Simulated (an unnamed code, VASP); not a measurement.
# One calculation of SiC5, two programs

File INCAR:

```
PREC = Accurate ; ENCUT = 600
EDIFF = 1E-7 ; ISMEAR = 0
SIGMA = 0.1 ; LREAL = False
LASPH = True ; NELM = 150
ALGO = Normal ; ISIF = 3
LWAVE = False ; LCHARG = False
ISPIN = 2 ; MAGMOM = 0 1 1 1 1 1
LORBIT = 11 ; GGA = PE
IBRION = 2 ; NSW = 90
EDIFFG = -0.04
```

The input KPOINTS:

```
Automatic mesh
0
Gamma
  4 4 4
```

The input POSCAR:

```
SiC5
1.0
    0.0000000000      3.4395548100      3.4395548100
    3.4395548100      0.0000000000      3.4395548100
    3.4395548100      3.4395548100      0.0000000000
Si C
1 5
Direct
    0.5000000000      0.5000000000      0.5000000000
    0.3719714300      0.8760095200      0.8760095200
    0.8760095200      0.8760095200      0.8760095200
    0.2500000000      0.2500000000      0.2500000000
    0.8760095200      0.8760095200      0.3719714300
    0.8760095200      0.3719714300      0.8760095200
```

Input for the unnamed code:

```yaml
crystal:
  lattice:
    - [0.0, 3.43955481, 3.43955481]
    - [3.43955481, 0.0, 3.43955481]
    - [3.43955481, 3.43955481, 0.0]
  atoms:
    - { symbol: Si, position: [0.5, 0.5, 0.5] }
    - { symbol: C, position: [0.37197143, 0.87600952, 0.87600952], spin: 1.0 }
    - { symbol: C, position: [0.87600952, 0.87600952, 0.87600952], spin: 1.0 }
    - { symbol: C, position: [0.25, 0.25, 0.25], spin: 1.0 }
    - { symbol: C, position: [0.87600952, 0.87600952, 0.37197143], spin: 1.0 }
    - { symbol: C, position: [0.87600952, 0.37197143, 0.87600952], spin: 1.0 }
basis:
  ecutwfc: 420
kpoints:
  mp_grid: { grid: [4, 4, 4] }
hamiltonian:
  xc: pbe
scf:
  occupations: { method: gaussian, width: 0.1 }
  lower_state_search: "off"
output:
  forces: true
  stress: true
  eigenvalues: true
  populations: true
magnetization:
  spin_polarized: true
relax:
  adjacent_minimum: "off"
  f_tol: 0.04
  max_steps: 70
  cell: { stress_tol: 0.4 }
```

Change from the starting cell: species swapped into the HfNi5 type (F-43m, No. 216).

Alike in both runs: task relaxation of cell and atoms; functional PBE; k mesh 4 × 4 × 4; occupations gaussian, width 0.1 eV; collinear spin.

|  | VASP | unnamed code |
| --- | --- | --- |
| version | VASP 6.6.1 | unnamed code |
| potentials or method | VASP PAW PBE potentials, release 64 (Si, C), cutoff 600 eV | scalar-relativistic, plane waves, PAW |
| valence electrons in the cell | 24 | 24 |

```csv
,VASP,unnamed code,unnamed code less VASP
"gap on the k mesh at the Fermi level, each at its own relaxed structure (eV)",none,none,-
net moment per atom (μB),0.00,0.02,+0.019
size of the moment on the site where the two differ most (μB),0.00,0.09,+0.085
relaxed volume (Å³/atom),9.52,9.57,+0.044
relaxed cell length with the largest relative difference (Å),4.324,4.330,+0.0067
```

Site moments also hang on the region over which each program counts them. A gap of «none» marks a metal or a gap that the smearing closes. The unnamed code's warnings: seeded moment not kept.

The k mesh is coarse, so the values compare programs but aren't converged. Noted on VASP's run: the volume moved by over 15 %.

Cost of the runs:

|  | unnamed code | VASP |
| --- | --- | --- |
| wall time | 63 s | not given |
| run on | 1 thread | 1 core |
| processor | Intel Xeon at 2.7 GHz | Intel Xeon 8259CL |
| launch command | `dft run input.yaml --threads 1 --pin off --max-ram 2560MiB --backend cpu --events-out ev --progress --plain --runs-dir out` | `mpirun -np 1 vasp_std > vasp.out` |

Each time is that of a single run on a host shared with other jobs, which can slow it. The unnamed code's time covers its whole relaxation, of 11 steps. The unnamed code was a development build.
